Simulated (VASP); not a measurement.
Input of a VASP 6.6.1 run:

File INCAR:

```
SYSTEM = KCl
ALGO = Normal
EDIFF = 1E-6
ENCUT = 500
GGA = CA
GGA_COMPAT = .FALSE.
ISIF = 2
ISMEAR = -1
LASPH = .TRUE.
LCHARG = .FALSE.
LREAL = .FALSE.
LWAVE = .FALSE.
NBANDS = 15
NELM = 120
PREC = Accurate
SIGMA = 0.05
```

KPOINTS

```
k-points
0
G
  7 7 7
  0 0 0
```

File POSCAR:

```
KCl
1.0
    0.0000000000      3.1673081569      3.1673081569
    3.1673081569      0.0000000000      3.1673081569
    3.1673081569      3.1673081569      0.0000000000
K Cl
1 1
Direct
    0.0000000000      0.0000000000      0.0000000000
    0.5000000000      0.5000000000      0.5000000000
```

Potentials or basis: VASP PAW LDA potentials, release 64 (K_sv, Cl).

The run is started by

```sh
$ cat potpaw_LDA.64/K_sv/POTCAR potpaw_LDA.64/Cl/POTCAR > POTCAR
$ mpirun -np 1 vasp_std > vasp.out
```

(1) What does it give for the pressure?

(2) Estimate the band gap on the k mesh.

## Answers

(1) -2.2 GPa.

(2) 4.68 eV.

Caveat: an odd mesh through Γ misses points on the zone boundary, where band edges can lie.

The LDA single point behind this (2 atoms in its input) took 14 s of wall time on one MPI rank of Intel Xeon Platinum 8259CL (Skylake/Cascade Lake). The host was shared, so the time is rough.
